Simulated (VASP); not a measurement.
A run of VASP 6.6.1:

Contents of INCAR:

```
  PREC = Accurate
  ENCUT = 520
  EDIFF = 1E-7
  ISMEAR = 0
  SIGMA = 0.05
  LREAL = Auto
  LASPH = T
  NELM = 60
  ALGO = Normal
  ISIF = 2
  LWAVE = F
  LCHARG = F
  GGA = PE
  NBANDS = 52
  NELECT = 74.0
```

Contents of KPOINTS:

```
Automatic mesh
0
Gamma
  2 2 2
```

The input POSCAR:

```
CuSi16
1.0
    0.0000000000      5.4300000000      5.4300000000
    5.4300000000      0.0000000000      5.4300000000
    5.4300000000      5.4300000000      0.0000000000
Si Cu
16 1
Direct
   -0.0095674033     -0.0098559853      0.0299209945
    0.1247607735      0.1245640884      0.1349627993
    0.0055174033      0.0051923573      0.5073199816
    0.1162476980      0.1162160221      0.6586162063
    0.0106099448      0.4970156538     -0.0037906077
    0.1263045120      0.6174522099      0.1338857274
    0.0010960405      0.4861065378      0.5055236648
    0.1414286372      0.6209945672      0.6231522099
    0.4972360037      0.0104651013     -0.0037960405
    0.6177138122      0.1260300184      0.1339714549
    0.4861806630      0.0008489871      0.5056143646
    0.6212339779      0.1410901473      0.6231413444
    0.4986106814      0.4983145488     -0.0082290976
    0.6381636280      0.6380295580      0.0875479742
    0.5093317680      0.5089604972      0.4596035912
    0.6155325046      0.6154039595      0.6183428177
    0.7876485267      0.7873665746      0.6312269797
```

Potentials or basis: VASP PAW PBE potentials, release 64 (Si, Cu).

Launch:

```bash
$ cat potpaw_PBE.64/Si/POTCAR potpaw_PBE.64/Cu/POTCAR > POTCAR
$ mpirun -np 1 vasp_std > vasp.out
```

Hardware: 1 thread of Intel(R) Xeon(R) Platinum 8259CL CPU @ 2.50GHz (Skylake/Cascade Lake) (shared host).

**Question.** Estimate the wall time of this run.

**Answer.** It took 6.1 min on 1 thread of Intel(R) Xeon(R) Platinum 8259CL CPU @ 2.50GHz (Skylake/Cascade Lake), on a shared host, peak memory 0.49 GiB. Counts: scf iterations 21, k points 8.
